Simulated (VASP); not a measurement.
Here is a VASP 6.6.1 calculation.

INCAR

```
PREC = Accurate
ENCUT = 520
EDIFF = 1E-6
ISMEAR = 0
SIGMA = 0.2
LREAL = F
LASPH = T
NELM = 80
ALGO = Normal
ISIF = 2
LWAVE = F
LCHARG = F
GGA = PE
NBANDS = 49
```

Contents of KPOINTS:

```
regular mesh
0
Gamma
  6 4 2
```

The input POSCAR:

```
PdCl4
1.0
    0.0267684467     -0.0027061307     -3.5412350486
   -0.0024976732     -7.5819816211     -0.0058132207
  -10.3903505106     -0.0034415630      0.0787553633
Pd Cl
2 8
Direct
   -0.0028962871     -0.0001978122      0.0004782485
    0.5028546864      0.5001938152      0.4995320843
    0.0094955340      0.4481938732      0.6496086668
   -0.0037027289      0.5522459911      0.3494276904
    0.5034809672      0.0513278069      0.1505985385
    0.4909150976      0.9483950709      0.8503381775
    0.5040819812      0.7991415007      0.5510541734
    0.5014743944      0.2011745474      0.4481464640
    0.0005668922      0.7005836323      0.0515769147
   -0.0062705370      0.2989415745      0.9492390418
```

Potentials or basis: VASP PAW PBE potentials, release 64 (Pd, Cl).

The run is started by

```console
$ cat potpaw_PBE.64/Pd/POTCAR potpaw_PBE.64/Cl/POTCAR > POTCAR
$ mpirun -np 1 vasp_std > vasp.out
```

**Question.** Estimate the largest force.

**Answer.** 0.026 eV/Å.

**Question.** Predict the band gap on the k mesh.

**Answer.** 0.02 eV (least direct gap 0.36 eV).

**Question.** Estimate the pressure.

**Answer.** -0.2 GPa.

Forces on the atoms (eV/Å):
```
Pd   0.003  0.001 -0.006
Pd  -0.001  0.002  0.002
Cl   0.019 -0.006 -0.001
Cl  -0.023  0.005  0.000
Cl   0.022  0.004  0.002
Cl  -0.020 -0.005  0.004
Cl   0.008  0.023 -0.001
Cl  -0.009 -0.024  0.000
Cl   0.008 -0.024  0.001
Cl  -0.007  0.024  0.000
```

Caveat: the smearing spreads over this small gap; semilocal functionals underestimate gaps, and a narrow one can read as zero. A k mesh can miss the band edges.

The PBE single point behind this (10 atoms in its input) needed 4.5 min of wall time on one MPI rank of Intel Xeon 6975P-C (Granite Rapids). The host was shared with other jobs, which can slow a run.
